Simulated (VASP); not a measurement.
## GaN: single point with PBE

Crystal: GaN.

```xyz
4
Lattice="3.1800 0.0000 0.0000 -1.5900 2.7540 0.0000 0.0000 0.0000 5.1660" Properties=species:S:1:pos:R:3 pbc="T T T"
Ga   -0.0527    1.8360    0.0000
Ga    1.5373    0.9180    2.5830
N     0.2625    1.8360    1.9373
N     1.8525    0.9180    4.5203
```

This cell differs from its parent crystal: mode 7 (547.4 1/cm) frozen in, largest displacement +0.263 Å.

```
Program                : VASP 6.6.1
Task                   : single point
Functional             : PBE
Potentials or basis    : VASP PAW PBE potentials, release 64 (Ga_d, N)
Cutoff                 : 520 eV
k mesh                 : 12 × 12 × 6
Occupations            : gaussian, width 0.05 eV
Spin                   : no spin polarisation
Dipole correction      : no
Further INCAR settings : ALGO = Normal; EDIFF = 1e-06; NBANDS = 26
```

The pressure is 17.9 GPa and the largest force is 5.427 eV/Å. The band gap on the k mesh is 1.69 eV, direct.

Forces on the atoms (eV/Å):
```
Ga   4.612  2.296  1.542
Ga   4.612 -2.296  1.542
N   -4.612  2.407 -1.542
N   -4.612 -2.407 -1.542
```

Stress tensor (GPa, compression positive):
```
26.79  0.00 15.57
 0.00 16.02  0.00
15.57  0.00 10.96
```

Levels at points of the mesh, in eV from the valence-band top:
```csv
k point,band 16,band 17,band 18,band 19,band 20,band 21
"(0.00, 0.00, 0.00)",-0.39,-0.11,0.00,1.69,3.88,8.68
"(0.50, 0.00, 0.00)",-3.03,-2.62,-1.17,4.40,5.39,5.64
"(0.00, 0.50, 0.00)",-2.79,-2.46,-0.87,4.13,4.84,5.56
"(0.00, 0.00, 0.50)",-1.48,-0.23,-0.23,4.01,4.01,7.90
"(0.50, 0.00, 0.50)",-2.48,-1.86,-1.74,3.71,4.35,6.85
"(0.00, 0.50, 0.50)",-2.83,-1.44,-1.44,3.88,3.88,7.07
```

Wall time 6.1 min on 1 thread of Intel Xeon 8259CL, on a shared host, peak memory 0.34 GiB.

Caveat: the cell differs from its parent crystal (mode 7 (547.4 1/cm) frozen in, largest displacement +0.263 Å); forces of over 1 eV/Å act on the atoms, so gaps and moduli don't describe the material at rest.
